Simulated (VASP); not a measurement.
# HfO2 (Fm-3m) in VASP: single point with PBEsol+D4+U

Aim: the single point of HfO2 with PBEsol+D4+U.

Program: VASP 6.6.1. These are calculated values, not measurements. Logs are shortened: lines on timing, memory, paths and dates and some standing lists are left out, and cuts for length are marked.

## Step 1: The cell of the first run

It takes space group Fm-3m (No. 225, cubic). The conventional cell has a = 5.115 Å, b = 5.115 Å, c = 5.115 Å, α = 90.00°, β = 90.00°, γ = 90.00°. Hf (site symmetry m-3m) has 8 O at 2.21 Å within 2.9 Å. O (site symmetry -43m) has 4 Hf at 2.21 Å and 6 O at 2.56 Å within 2.9 Å.

## Step 2: Single point, PBEsol+D4+U, non-collinear spin, zero start, spin-orbit coupling

INCAR reads:

```
SYSTEM = HfO2
PREC = Accurate ; ENCUT = 700
EDIFF = 1E-6 ; ISMEAR = 1
SIGMA = 0.15 ; LREAL = .False.
LASPH = .True. ; NELM = 200
ALGO = Normal ; ISIF = 2
LWAVE = .False. ; LCHARG = .False.
MAGMOM = 0 0 0 0 0 0 0 0 0 ; LORBIT = 11
LSORBIT = .True. ; GGA_COMPAT = .False.
LORBMOM = .True. ; LMAXMIX = 4
LDAU = .True. ; LDAUTYPE = 2
LDAUL = 2 -1 ; LDAUU = 7 0
LDAUJ = 0 0 ; LDAUPRINT = 1
GGA = PS ; IVDW = 13
NBANDS = 35 ; ISYM = -1
KPAR = 1
```

KPOINTS reads:

```
explicit points
343
Reciprocal
  0.07142857   0.07142857   0.07142857 1
  0.07142857   0.07142857   0.21428571 1
  0.07142857   0.07142857   0.35714286 1
  0.07142857   0.07142857   0.50000000 1
  0.07142857   0.07142857   0.64285714 1
  0.07142857   0.07142857   0.78571429 1
[... 335 lines left out ...]
  0.92857143   0.92857143   0.78571429 1
  0.92857143   0.92857143   0.92857143 1
```

POSCAR reads:

```
HfO2
1.0
    0.0000000000      2.5575000000      2.5575000000
    2.5575000000      0.0000000000      2.5575000000
    2.5575000000      2.5575000000      0.0000000000
Hf O
1 2
Direct
    0.0000000000      0.0000000000      0.0000000000
    0.7500000000      0.7500000000      0.7500000000
    0.2500000000      0.2500000000      0.2500000000
```

Potentials or basis: VASP PAW PBE potentials, release 64 (Hf_pv, O).

The run is started by

```sh
> cat potpaw_PBE.64/Hf_pv/POTCAR potpaw_PBE.64/O/POTCAR > POTCAR
> mpirun -np 8 vasp_ncl > vasp.out
```

OUTCAR:

```text
SYSTEM = HfO2
   PREC = Accurate
   ENCUT = 700
   EDIFF = 1E-6
   ISMEAR = 1
   LREAL = .False.
   LASPH = .True.
   NELM = 200
   ISIF = 2
   LORBIT = 11
   LSORBIT = .True.
   GGA = PS
   IVDW = 13
   ISYM = -1

 ion  position               nearest neighbor table
   1  0.000  0.000  0.000-   2 2.21   2 2.21   2 2.21   2 2.21   3 2.21   3 2.21   3 2.21   3 2.21

   2  0.750  0.750  0.750-   1 2.21   1 2.21   1 2.21   1 2.21
   3  0.250  0.250  0.250-   1 2.21   1 2.21   1 2.21   1 2.21

IMPORTANT INFORMATION: All symmetrisations will be switched off!
NOSYMM: (Re-)initialisation of all symmetry stuff for point group C_1.

----------------------------------------------------------------------------------------

                                     Primitive cell

  volume of cell :      33.4562

  direct lattice vectors                    reciprocal lattice vectors
     0.000000000  2.557500000  2.557500000    -0.195503421  0.195503421  0.195503421
     2.557500000  0.000000000  2.557500000     0.195503421 -0.195503421  0.195503421
     2.557500000  2.557500000  0.000000000     0.195503421  0.195503421 -0.195503421

  length of vectors
     3.616851186  3.616851186  3.616851186     0.338621859  0.338621859  0.338621859

  position of ions in fractional coordinates (direct lattice)
     0.000000000  0.000000000  0.000000000
     0.750000000  0.750000000  0.750000000
     0.250000000  0.250000000  0.250000000

  ion indices of the primitive-cell ions
   primitive index   ion index
                 1           1
                 2           2
                 3           3

----------------------------------------------------------------------------------------

 KPOINTS: explicit points

Read explicit list of k-points.

 Found    343 k-points:

 Following reciprocal coordinates:
            Coordinates               Weight
  0.071429  0.071429  0.071429      0.002915
  0.071429  0.071429  0.214286      0.002915
  0.071429  0.071429  0.357143      0.002915
  0.071429  0.071429  0.500000      0.002915
  0.071429  0.071429  0.642857      0.002915
  0.071429  0.071429  0.785714      0.002915
[... 16 lines left out ...]
  0.071429  0.500000  0.214286      0.002915
  0.071429  0.500000  0.357143      0.002915
 [... further k-points ...]
   k-points           NKPTS =    343   k-points in BZ     NKDIM =    343   number of bands    NBANDS=     40
   number of dos      NEDOS =    301   number of ions     NIONS =      3
   total plane-waves  NPLWV =  32768
   dimension x,y,z NGX =    32 NGY =   32 NGZ =   32
   dimension x,y,z NGXF=    64 NGYF=   64 NGZF=   64
   ions per type =               1   2
   NGX,Y,Z   is equivalent  to a cutoff of  14.71, 14.71, 14.71 a.u.
   NGXF,Y,Z  is equivalent  to a cutoff of  29.42, 29.42, 29.42 a.u.
 SYSTEM =  HfO2
   PREC   = accura    normal or accurate (medium, high low for compatibility)
   ISTART =      0    job   : 0-new  1-cont  2-samecut
   ICHARG =      2    charge: 1-file 2-atom 10-const
   ISPIN  =      1    spin polarized calculation?
   LNONCOLLINEAR =      T non collinear calculations
   LSORBIT =      T    spin-orbit coupling
   LASPH  =      T    aspherical Exc in radial PAW
   ENCUT  =  700.0 eV  51.45 Ry    7.17 a.u.   7.80  7.80  7.80*2*pi/ulx,y,z
   NELM   =    200;   NELMIN=  2; NELMDL= -5     # of ELM steps
   EDIFF  = 0.1E-05   stopping-criterion for ELM
   LREAL  =      F    real-space projection
   EDIFFG = 0.1E-04   stopping-criterion for IOM
   NSW    =      0    number of steps for IOM
   IBRION =     -1    ionic relax: 0-MD 1-quasi-New 2-CG
   NFREE  =      0    steps in history (QN), initial steepest desc. (CG)
   ISIF   =      2    stress and relaxation
   ISYM   =     -1    0-nonsym 1-usesym 2-fastsym
   POTIM  = 0.5000    time-step for ionic-motion
   TEBEG  =    0.0;   TEEND  =   0.0 temperature during run
   PSTRESS=    0.0 pullay stress
   NELECT =      22.0000    total number of electrons
   NUPDOWN=      -1.0000    fix difference up-down
   EMIN   =  10.00;   EMAX   =-10.00  energy-range for DOS
   EFERMI =   0.00;   METHOD = LEGACY
   ISMEAR =     1;   SIGMA  =   0.15  broadening in eV -4-tet -1-fermi 0-gaus
   EFERMI_NEDOS =   21; number of points for ismear=-14 and -15
   IALGO  =     38    algorithm
   IMIX   =      4    mixing-type and parameters
     AMIX     =   0.40;   BMIX     =  1.00
     AMIX_MAG =   1.60;   BMIX_MAG =  1.00
[... 79 lines left out ...]
  ---------------------------------------------------
  ext. energy  EPLUGINS =         0.00000000
  ---------------------------------------------------
  free energy    TOTEN  =       -28.48605102 eV

  energy without entropy =      -28.48710037  energy(sigma->0) =      -28.48640081

 E-fermi :   4.3455     XC(G=0): -11.9683

 val. band max:        4.2674972259   @ k =   0.0714   0.5000   0.5000
 cond. band min:       8.9042154648   @ k =   0.9286   0.5000   0.5000
 fundamental gap:      4.6367182389
 Fermi energy:         4.3455231507

 k-point     1 :       0.0714    0.0714    0.0714
  band No.  band energies     occupation
      1     -31.3745      1.00000
      2     -31.3745      1.00000
      3     -24.3228      1.00000
      4     -24.3228      1.00000
      5     -24.3072      1.00000
      6     -24.3072      1.00000
[... 877 lines left out ...]
     33      15.2962      0.00000
     34      15.2962      0.00000

 [... further k-points ...]

 [bands above 34 left out]

------------------------ aborting loop because EDIFF is reached ----------------------------------------

  DFT-D4 for vdW energy calculation

  Edisp (eV):   -0.32354

  FORCE on cell =-STRESS in cart. coord.  units (eV):
  Direction    XX          YY          ZZ          XY          YZ          ZX
  --------------------------------------------------------------------------------------
  -------------------------------------------------------------------------------------
  Total       0.80161     0.80161     0.80161    -0.00022    -0.00022    -0.00022
  in kB      38.38827    38.38828    38.38827    -0.01070    -0.01069    -0.01066
  external pressure =       38.39 kB  Pullay stress =        0.00 kB

 VOLUME and BASIS-vectors are now :
 -----------------------------------------------------------------------------
  energy-cutoff  :      700.00
  volume of cell :       33.46
      direct lattice vectors                 reciprocal lattice vectors
     0.000000000  2.557500000  2.557500000    -0.195503421  0.195503421  0.195503421
     2.557500000  0.000000000  2.557500000     0.195503421 -0.195503421  0.195503421
     2.557500000  2.557500000  0.000000000     0.195503421  0.195503421 -0.195503421

 POSITION                                       TOTAL-FORCE (eV/Angst)
 -----------------------------------------------------------------------------------
      0.00000      0.00000      0.00000         0.000000     -0.000000      0.000000
      3.83625      3.83625      3.83625         0.000190      0.000190      0.000190
      1.27875      1.27875      1.27875        -0.000190     -0.000190     -0.000190
 -----------------------------------------------------------------------------------
    total drift:                                0.000000     -0.000000     -0.000000

  FREE ENERGIE OF THE ION-ELECTRON SYSTEM (eV)
  ---------------------------------------------------
  free  energy   TOTEN  =       -28.8095911741 eV

  energy  without entropy=      -28.8106405205  energy(sigma->0) =      -28.80994096

 orbital moment (x)

 # of ion     p       d       tot
 ----------------------------------------
  1         0.000   0.000   0.000
  2         0.000   0.000   0.000
  3         0.000   0.000   0.000
 ----------------------------------------
            0.000   0.000   0.000

 orbital moment (y)

 # of ion     p       d       tot
 ----------------------------------------
  1        -0.000  -0.000  -0.000
  2        -0.000   0.000  -0.000
  3        -0.000   0.000  -0.000
 ----------------------------------------
           -0.000  -0.000  -0.000

 orbital moment (z)

 # of ion     p       d       tot
 ----------------------------------------
  1         0.000   0.000   0.000
  2        -0.000   0.000  -0.000
  3        -0.000   0.000  -0.000
 ----------------------------------------
            0.000   0.000   0.000

 Spin-Orbit-Coupling matrix elements

 Ion:    1  E_soc:     -1.2222654
 l=   1
     0.0000000    -0.2009029    -0.2009029
    -0.2009029     0.0000000    -0.2009029
    -0.2009029    -0.2009029     0.0000000
 l=   2
     0.0000000    -0.0007585     0.0000000    -0.0007585    -0.0020496
    -0.0007585     0.0000000    -0.0015372    -0.0007585    -0.0005124
     0.0000000    -0.0015372     0.0000000    -0.0015372     0.0000000
    -0.0007585    -0.0007585    -0.0015372     0.0000000    -0.0005124
    -0.0020496    -0.0005124     0.0000000    -0.0005124     0.0000000
 l=   3
     0.0000000     0.0000000     0.0000000     0.0000000     0.0000000     0.0000000     0.0000000
     0.0000000     0.0000000     0.0000000     0.0000000     0.0000000     0.0000000     0.0000000
     0.0000000     0.0000000     0.0000000     0.0000000     0.0000000     0.0000000     0.0000000
     0.0000000     0.0000000     0.0000000     0.0000000     0.0000000     0.0000000     0.0000000
[... 29 lines left out ...]
 l=   2
     0.0000000     0.0000000     0.0000000     0.0000000     0.0000000
     0.0000000     0.0000000     0.0000000     0.0000000     0.0000000
     0.0000000     0.0000000     0.0000000     0.0000000     0.0000000
     0.0000000     0.0000000     0.0000000     0.0000000     0.0000000
     0.0000000     0.0000000     0.0000000     0.0000000     0.0000000
 l=   3
     0.0000000     0.0000000     0.0000000     0.0000000     0.0000000     0.0000000     0.0000000
     0.0000000     0.0000000     0.0000000     0.0000000     0.0000000     0.0000000     0.0000000
     0.0000000     0.0000000     0.0000000     0.0000000     0.0000000     0.0000000     0.0000000
     0.0000000     0.0000000     0.0000000     0.0000000     0.0000000     0.0000000     0.0000000
     0.0000000     0.0000000     0.0000000     0.0000000     0.0000000     0.0000000     0.0000000
     0.0000000     0.0000000     0.0000000     0.0000000     0.0000000     0.0000000     0.0000000
     0.0000000     0.0000000     0.0000000     0.0000000     0.0000000     0.0000000     0.0000000

 total charge

# of ion       s       p       d       tot
------------------------------------------
    1        0.310   6.655   1.092   8.057
    2        1.551   3.567   0.000   5.118
    3        1.551   3.567   0.000   5.118
--------------------------------------------------
tot          3.412  13.788   1.092  18.292

 magnetization (x)

# of ion       s       p       d       tot
------------------------------------------
    1       -0.000  -0.000  -0.000  -0.000
    2       -0.000   0.000   0.000   0.000
    3       -0.000   0.000   0.000   0.000
--------------------------------------------------
tot         -0.000   0.000  -0.000   0.000

 magnetization (y)

# of ion       s       p       d       tot
------------------------------------------
    1        0.000   0.000   0.000   0.000
    2       -0.000  -0.000   0.000  -0.000
    3       -0.000  -0.000   0.000  -0.000
--------------------------------------------------
tot         -0.000  -0.000   0.000  -0.000

 magnetization (z)

# of ion       s       p       d       tot
------------------------------------------
    1       -0.000  -0.000  -0.000  -0.000
    2        0.000   0.000   0.000   0.000
    3        0.000   0.000   0.000   0.000
--------------------------------------------------
tot          0.000   0.000  -0.000   0.000
```

Run time: 2.3 min. Hardware: 8 MPI ranks of Intel Xeon Platinum 8488C (Sapphire Rapids), shared host; peak memory 0.33 GiB.

What came out:

```
Free energy                                           : -28.8096 eV
Pressure                                              : 3.8 GPa
Net moment                                            : 0.00 μB per cell
Valence electrons inside the program's atomic spheres : Hf 8.06; O 5.12
Dispersion energy per atom                            : -0.108 eV
```

Moments on the atoms (μB; x, y, z):
```
Hf  0.00 0.00 0.00
O   0.00 0.00 0.00
O   0.00 0.00 0.00
```

Caveat: the cell stands under pressure; the PAW data sets were made with another functional, which shifts forces and pressure a little.
